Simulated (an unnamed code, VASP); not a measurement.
**BP: VASP beside the unnamed code**

```xyz
2
Lattice="0.0000 2.2740 2.2740 2.2740 0.0000 2.2740 2.2740 2.2740 0.0000" Properties=species:S:1:pos:R:3 pbc="T T T"
B     0.0000    0.0000    0.0000
P     3.4111    3.4111    3.4111
```

Alike in both runs: task single point; functional PBE; k mesh 8 × 8 × 8; occupations fermi-dirac, width 0.01 eV; no spin polarisation.

|  | VASP | unnamed code |
| --- | --- | --- |
| version | VASP 6.6.1 | unnamed code |
| potentials or method | VASP PAW PBE potentials, release 64 (B, P) | plane-wave PAW DFT |
| plane-wave cutoff (eV) | 500 | 420 |
| valence electrons in the cell | 8 | 8 |

```csv
,VASP,unnamed code,unnamed code less VASP
gap on the k mesh at the Fermi level (eV),1.28,1.28,+0.004
```

Run times:

|  | VASP | unnamed code |
| --- | --- | --- |
| wall time | not given | 0.7 s |
| run on | 1 core | 8 threads |
| processor | Intel Xeon 8481C | AMD EPYC 7R43 (Zen 3) |
| launch command | `mpirun -np 1 vasp_std > vasp.out` | `dft run input.yaml --threads 8 --pin off --max-ram 18841MiB --backend cpu --events-out ev --progress --plain --runs-dir out` |

Each time is that of a single run on a shared host, so it is rough. A time includes anything else that the run computed. The unnamed code was a development build.
